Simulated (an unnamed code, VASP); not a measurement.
# Two plane-wave programs on ZnCd3O4

```xyz
8
Lattice="3.4302 0.0000 0.0000 0.0000 3.4302 0.0000 0.0000 0.0000 9.9831" Properties=species:S:1:pos:R:3 pbc="T T T"
Zn    1.7151    1.7151    0.0000
Cd    0.0000    0.0000    7.6566
Cd    0.0000    0.0000    2.3265
Cd    1.7151    1.7151    4.9915
O     1.7151    0.0000    8.9933
O     0.0000    1.7151    0.9898
O     1.7151    0.0000    3.6586
O     0.0000    1.7151    6.3245
```

Alike in both runs: task single point; functional PBE; k mesh 10 × 10 × 4; no spin polarisation.

|  | VASP | unnamed code |
| --- | --- | --- |
| version | VASP 6.6.1 | unnamed code |
| potentials or method | VASP PAW PBE potentials, release 64 (Zn, Cd, O) | scalar-relativistic, plane waves, PAW |
| plane-wave cutoff (eV) | 600 | 420 |
| occupations | methfessel-paxton of order 1, width 0.1 eV | cold, width 0.1 eV |
| valence electrons in the cell | 72 | 96 |

The unnamed code gave:

| Quantity | Value |
| --- | --- |
| gap on the k mesh at the Fermi level (eV) | none |
| pressure (GPa) | 7.1 |
| traceless stress, the component that is largest in VASP (GPa) | 0.03 |
| rms of the force components (eV/Å) | 0.002 |

Problem. Which values does VASP return?

Solution. gap on the k mesh at the Fermi level (eV): none; pressure (GPa): 8.4; traceless stress, the component that is largest in VASP (GPa): 0.11; rms of the force components (eV/Å): 0.018.

Atom by atom the forces differ by 0.017 eV/Å (rms over components). A gap of «none» marks a metal or a gap that the smearing closes. VASP's potentials hold 72 valence electrons a cell and the unnamed code's 96, so a difference there can come from the potentials and not from the codes.

Cost of the runs:

- unnamed code: 21 s of wall time on 4 threads of an Arm Neoverse V1, started by `dft run input.yaml --threads 4 --pin off --max-ram 8192MiB --backend cpu --events-out ev --progress --plain --runs-dir out`.

Each time is that of a single run on a shared host, so it is rough. A run may also have computed things that aren't shown. The unnamed code was a development build. These times show the scale of the cost.
